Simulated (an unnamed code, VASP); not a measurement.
**Lu in VASP and in the unnamed code**

```
Lu
1.0
     0.00000    3.31605    3.31605
     3.31605    0.00000    3.31605
     3.31605    3.31605    0.00000
Lu
2
Direct
  0.87500 0.87500 0.87500
  0.12500 0.12500 0.12500
```

Alike in both runs: task relaxation of cell and atoms; functional PBE; k mesh 10 × 10 × 10; occupations fermi-dirac, width 0.08 eV; no spin polarisation.

```csv
,VASP,unnamed code
version,VASP 6.6.1,unnamed code
potentials or method,"VASP PAW PBE potentials, release 64 (Lu)","PAW with the unnamed code's default frozen-core files, scalar-relativistic"
plane-wave cutoff (eV),600,420
valence electrons in the cell,50,50
```

```tsv
	VASP	unnamed code	unnamed code less VASP
relaxed volume (Å³/atom)	50.56	50.69	+0.129
relaxed cell length with the largest relative difference (Å)	5.229	5.234	+0.0045
```

Spin-orbit coupling is off throughout. Noted on VASP's run: the volume moved by over 15 %.

Time and hardware:

|  | VASP | unnamed code |
| --- | --- | --- |
| wall time | not given | 66 s |
| run on | 1 core | 1 thread |
| processor | Intel Xeon Platinum 8259CL (Skylake/Cascade Lake) | Arm Neoverse V1 |
| launch command | `mpirun -np 1 vasp_std > vasp.out` | `dft run input.yaml --threads 1 --pin off --max-ram 2048MiB --backend cpu --events-out ev --progress --plain --runs-dir out` |

Each run was timed once on a host shared with other jobs, which can slow it. The unnamed code's time covers its whole relaxation, of 8 steps. The unnamed code was a development build.
